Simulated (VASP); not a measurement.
Runs of VASP 6.6.1 on TiTe2. The structure is that of space group P-3m1 (No. 164), or close to it. The cells are those of the table. 

| cell | gap on the mesh (eV) | pressure (GPa) | largest force (eV/Å) |
| --- | --- | --- | --- |
| a = 3.966, b = 3.966, c = 6.823 Å, angles 90.0, 90.0, 120.0°, 3 atoms | none | -6.1 | 0.99 |
| a = 3.966, b = 3.966, c = 6.498 Å, angles 90.0, 90.0, 120.0°, 3 atoms | none | -4.1 | 0.53 |
| a = 3.871, b = 3.871, c = 6.660 Å, angles 90.0, 90.0, 120.0°, 3 atoms | none | -3.2 | 0.53 |
| a = 3.966, b = 3.966, c = 6.660 Å, angles 90.0, 90.0, 120.0°, 3 atoms | none | (a) | 0.76 |
| a = 3.871, b = 3.871, c = 6.823 Å, angles 90.0, 90.0, 120.0°, 3 atoms | none | (b) | 0.79 |
| a = 3.966, b = 3.966, c = 6.336 Å, angles 90.0, 90.0, 120.0°, 3 atoms | none | -2.9 | 0.28 |
| a = 3.871, b = 3.871, c = 6.498 Å, angles 90.0, 90.0, 120.0°, 3 atoms | none | -1.9 | 0.27 |

Alike in all rows: task single point; level PBE; potentials or basis VASP PAW PBE potentials, release 64 (Ti_sv, Te); no spin polarisation; k mesh 12 × 12 × 8; cutoff (eV) 520; smearing gaussian 0.15 eV.

Question: Fill in the values left out.

Answer: (a) -5.2; (b) -4.4.

Caveats: spin-orbit coupling is left out, which moves the levels of the heavy elements; this functional lacks dispersion, which binds layers or chains, so the pressure and a relaxed spacing across them are unreliable; the cell stands under tension (at least some runs).

A k mesh can miss the band edges, and the runs leave out spin-orbit coupling on Te.

A gap of «none» marks levels without a gap at the run's occupations.

Time and hardware: 7 timed runs behind this (PBE single point; inputs of 3 atoms) took 1.7 to 2.4 min of wall time each (median 2 min), on one MPI rank of Intel Xeon 6975P-C (Granite Rapids). Launch command: `mpirun -np 1 vasp_std > vasp.out`. The hosts were shared with other jobs.
